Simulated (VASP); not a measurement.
Co2HgSe2:

```
Hg Se Co
1.0
     0.00000    3.74405    0.00000
     3.74405    0.00000    0.00000
     1.87203    1.87203   -6.56685
Hg Se Co
1 2 2
Direct
  0.00000 0.00000 0.00000
  0.35370 0.35370 0.29260
  0.64630 0.64630 0.70740
  0.75000 0.25000 0.50000
  0.25000 0.75000 0.50000
```

```yaml
Program: VASP 6.6.1
Task: relaxation of cell and atoms
Functional: PBE
Potentials_or_basis: VASP PAW PBE potentials, release 64 (Hg, Se, Co)
Cutoff: 600 eV
k_mesh: 5 × 5 × 5
Occupations: fermi-dirac, width 0.0167 eV
Spin: no spin polarisation
```

At the start: pressure 3.4 GPa; volume 18.41 Å³/atom.

Problem. How do energy, volume and symmetry change on relaxing?

Solution. Over 17 steps the energy falls by 97.4 meV/atom and the volume is 22.87 Å³/atom (+24.2 %); space group I4/mmm (No. 139, to 0.1 Å) before and after.

Step by step:
```csv
step,energy change (eV),largest force (eV/Å),pressure (GPa),volume (Å³)
1,0.0000,0.1342,3.38,92.05
2,-0.0954,0.7520,-1.40,97.30
3,-0.0969,0.8650,-2.12,98.27
4,-0.1806,0.8066,-1.94,99.23
5,-0.3636,0.5289,-0.89,101.81
6,-0.3932,0.2442,3.83,105.59
7,-0.4436,0.0325,1.71,104.25
8,-0.4617,0.4722,-0.59,109.52
9,-0.4625,0.4002,-0.25,108.62
10,-0.4800,0.1970,-0.18,111.08
11,-0.4852,0.0158,-0.03,113.42
12,-0.4853,0.0074,-0.05,113.32
13,-0.4860,0.0266,0.03,113.52
14,-0.4863,0.0747,0.33,114.02
15,-0.4864,0.0613,0.24,113.87
16,-0.4868,0.0156,0.08,114.25
17,-0.4868,0.0060,0.06,114.33
```

Final structure:
```
Hg Se Co
1.0
     0.00000    3.63632    0.00000
     3.63632    0.00000    0.00000
     1.81816    1.81816   -8.64609
Hg Se Co
1 2 2
Direct
  0.00000 0.00000 0.00000
  0.33266 0.33266 0.33469
  0.66734 0.66734 0.66531
  0.75000 0.25000 0.50000
  0.25000 0.75000 0.50000
```

Caveat: the volume moved by over 15 % at a fixed basis, so the end points are rough; the run has no spin polarisation.

The PBE cell relaxation behind this (5 atoms in its input) took 8 min of wall time on one MPI rank of Intel Xeon 6975P-C (Granite Rapids). Launch command: `mpirun -np 1 vasp_std > vasp.out`. The host was shared, so the time is rough.
